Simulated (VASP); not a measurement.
Input of a VASP 6.6.1 run:

INCAR

```
SYSTEM = Ga2Ge
ALGO = Fast ; EDIFF = 1E-7
ENCUT = 520 ; GGA = PE
ISIF = 2 ; ISMEAR = 0
LASPH = .TRUE. ; LCHARG = .FALSE.
LREAL = .FALSE. ; LWAVE = .FALSE.
NBANDS = 49 ; NELM = 80
PREC = Accurate ; SIGMA = 0.1
```

File KPOINTS:

```
k-points
0
G
  8 8 8
  0 0 0
```

File POSCAR:

```
Ga2Ge
1.0
    0.0000000000      3.8984843431      3.8984843431
    3.8984843431      0.0000000000      3.8984843431
    3.8984843431      3.8984843431      0.0000000000
Ga Ge
4 2
Direct
    0.6250000000      0.6250000000      0.6250000000
    0.1250000000      0.6250000000      0.6250000000
    0.6250000000      0.6250000000      0.1250000000
    0.6250000000      0.1250000000      0.6250000000
    0.2500000000      0.2500000000      0.2500000000
    0.0000000000      0.0000000000      0.0000000000
```

Potentials or basis: VASP PAW PBE potentials, release 64 (Ga_d, Ge_d).

Run with:

```console
$ cat potpaw_PBE.64/Ga_d/POTCAR potpaw_PBE.64/Ge_d/POTCAR > POTCAR
$ mpirun -np 1 vasp_std > vasp.out
```

Q: Predict the pressure.

A: 0.1 GPa.

Q: What does it give for the band gap on the k mesh?

A: Zero (bands 40 and 41 overlap by 3.01 eV).

Time and hardware: the PBE single point behind this (6 atoms in its input) took 7.1 min of wall time on one MPI rank of virtual AMD Turin. The host was shared with other jobs.
